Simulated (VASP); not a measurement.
Ti2SeS:

```
Ti Se S
1.0
     3.65000    0.00000    0.00000
     0.00000    6.62000    0.00000
     0.00000    0.00000    6.32000
Ti Se S
4 2 2
Direct
  0.00000 0.25500 0.30000
  0.50000 0.24500 0.70000
  0.00000 0.75500 0.20000
  0.50000 0.74500 0.80000
  0.00000 0.44000 0.93000
  0.50000 0.56000 0.43000
  0.50000 0.06000 0.07000
  0.00000 0.94000 0.57000
```

```yaml
Program: VASP 6.6.1
Task: relaxation of cell and atoms
Functional: PBE
Potentials_or_basis: VASP PAW PBE potentials, release 64 (Ti_sv, Se, S)
Cutoff: 600 eV
k_mesh: 3 × 2 × 2
Occupations: gaussian, width 0.15 eV
Spin: collinear spin, ferromagnetic start
Starting_moments: "[1.0, 1.0, 1.0, 1.0, 0.0, 0.0, 0.0, 0.0] μB"
```

At the start: pressure -12.4 GPa; volume 19.09 Å³/atom.

Q: How do energy, volume and symmetry change on relaxing?

A: Over 11 steps the energy falls by 233.9 meV/atom and the volume is 16.45 Å³/atom (-13.8 %); space group Pmn2_1 (No. 31, to 0.05 Å); moment 0.00 μB per cell.

The path:
```csv
step,energy change (eV),largest force (eV/Å),pressure (GPa),volume (Å³)
1,0.0000,1.5117,-12.44,152.71
2,-1.2779,1.2854,10.17,122.23
3,-1.4078,1.3526,3.08,128.22
4,-1.7617,0.5052,3.11,128.38
5,-1.7627,0.5402,3.18,128.39
6,-1.8061,0.2728,-2.49,134.23
7,-1.8176,0.2726,-0.81,132.35
8,-1.8406,0.2034,-0.50,131.95
9,-1.8601,0.2173,0.20,131.12
10,-1.8696,0.0972,-0.10,131.42
11,-1.8713,0.0456,-0.27,131.61
```

Final structure:
```yaml
crystal:
  lattice:
    - [3.37468, 0.00000, 0.00000]
    - [0.00000, 6.39262, 0.00000]
    - [0.00000, 0.00000, 6.10073]
  atoms:
    - { symbol: Ti, position: [0.00000, 0.24463, 0.30111] }
    - { symbol: Ti, position: [0.50000, 0.22982, 0.69818] }
    - { symbol: Ti, position: [0.00000, 0.77018, 0.19818] }
    - { symbol: Ti, position: [0.50000, 0.75537, 0.80111] }
    - { symbol: Se, position: [0.00000, 0.46870, 0.92308] }
    - { symbol: Se, position: [0.50000, 0.53130, 0.42308] }
    - { symbol: S, position: [0.50000, 0.03188, 0.07763] }
    - { symbol: S, position: [0.00000, 0.96812, 0.57763] }
```

Caveat: the k points lie up to 0.62 Å⁻¹ apart in the final cell; the relaxation stopped at a loose force limit of 0.08 eV/Å, so its end isn't a converged minimum.

Time and hardware: the PBE cell relaxation behind this (8 atoms in its input) took 16 min of wall time on one MPI rank of Intel Xeon 6975P-C (Granite Rapids). The command was `mpirun -np 1 vasp_std > vasp.out`. The host was shared, so the time is rough.
